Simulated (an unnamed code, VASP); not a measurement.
# Two plane-wave programs on AlCo2

```xyz
3
Lattice="3.9476 0.0000 0.0000 -1.9738 3.4187 0.0000 0.0000 0.0000 2.5862" Properties=species:S:1:pos:R:3 pbc="T T T"
Al    0.0000    0.0000    0.0000
Co    0.0000    2.2791    1.2931
Co    1.9738    1.1396    1.2931
```

Change from the starting cell: species swapped into the BaSi2 type (P-3m1, No. 164).

Alike in both runs: functional PBE; k mesh 12 × 12 × 18; occupations gaussian, width 0.1 eV; no spin polarisation.

The unnamed code relaxed the structure, and its values are those at the end. VASP's run is a single point on that final structure, the one shown.

|  | VASP | unnamed code |
| --- | --- | --- |
| version | VASP 6.6.1 | unnamed code |
| potentials or method | VASP PAW PBE potentials, release 64 (Al, Co_sv) | scalar-relativistic, plane waves, PAW |
| plane-wave cutoff (eV) | 690 | 420 |
| valence electrons in the cell | 37 | 37 |

VASP gave:

```
gap on the k mesh at the Fermi level (eV) : none
pressure (GPa)                            : -0.8
```

Task: Estimate the unnamed code's values.

Result: gap on the k mesh at the Fermi level (eV): none; pressure (GPa): 0.0.

A gap of «none» marks a metal or a gap that the smearing closes.

How long it took:

- unnamed code: 31 s of wall time on 1 thread of an Arm Neoverse V2, started by `dft run input.yaml --threads 1 --pin off --max-ram 2560MiB --backend cpu --events-out ev --progress --plain --runs-dir out`.

Each run was timed once on a shared host, so it is rough. The unnamed code's time covers its whole relaxation, of 4 steps. The unnamed code was a development build.
